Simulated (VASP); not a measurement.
Wanted: the native input for a VASP 6.6.1 run.

| Item | Value |
| --- | --- |
| Task | relaxation of cell and atoms |
| Functional | PBEsol |
| Potentials or basis | VASP PAW PBE potentials, release 64 (Ti_sv, Si) |
| Cutoff | 500 eV |
| k mesh | 4 × 5 × 5, shifted |
| Occupations | methfessel-paxton, width 0.2 eV |
| Spin | no spin polarisation |
| Dipole correction | no |
| Further INCAR settings | ALGO = Normal; EDIFF = 1e-07; IBRION = 2; EDIFFG = -0.01; NSW = 80; ISIF = 3 |

The structure of TiSi lies in POSCAR:

```
TiSi
1.0
    3.7989490000      0.0000000000      0.0000000000
    0.0000000000      1.8066970000      2.1394810000
    0.0000000000     -1.8066970000      2.1394810000
Ti Si
1 1
Direct
    0.0000000000      0.0448360000      0.0448360000
    0.5000000000      0.5566640000      0.5566640000
```

One way to write it, as run:

INCAR

```
  PREC = Accurate
  ENCUT = 500
  EDIFF = 1E-7
  ISMEAR = 1
  SIGMA = 0.2
  LREAL = F
  LASPH = T
  NELM = 120
  ALGO = Normal
  ISIF = 3
  LWAVE = F
  LCHARG = F
  GGA = PS
  IBRION = 2
  NSW = 80
  EDIFFG = -0.01
  GGA_COMPAT = F
  NELMIN = 4
```

KPOINTS

```
Automatic mesh
0
Gamma
  4 5 5
  0.5 0 0
```

Potentials or basis: VASP PAW PBE potentials, release 64 (Ti_sv, Si).

Command:

```bash
$ cat potpaw_PBE.64/Ti_sv/POTCAR potpaw_PBE.64/Si/POTCAR > POTCAR
$ mpirun -np 1 vasp_std > vasp.out
```

Results of the run:

The relaxed volume is 14.35 Å³/atom and the relaxed cell is a = 3.718 Å, b = 2.802 Å, c = 2.802 Å, α = 79.55°, β = 90.00°, γ = 90.00°. The space group after relaxing (to 0.1 Å) is Cmmm (No. 65) and the energy gained by relaxing is 7.8 meV/atom. The ionic steps are 13, the pressure after relaxing is 0.0 GPa and the band gap on the k mesh is zero (bands 8 and 9 overlap by 0.86 eV).

Caveat: the k points lie up to 0.46 Å⁻¹ apart in the final cell, too coarse for converged energies and pressures of a metal; the PAW data sets were made with another functional, which shifts forces and pressure a little.

It took 62 s on 1 thread of Intel(R) Xeon(R) Processor (Emerald Rapids) (shared host), peak memory 0.13 GiB.
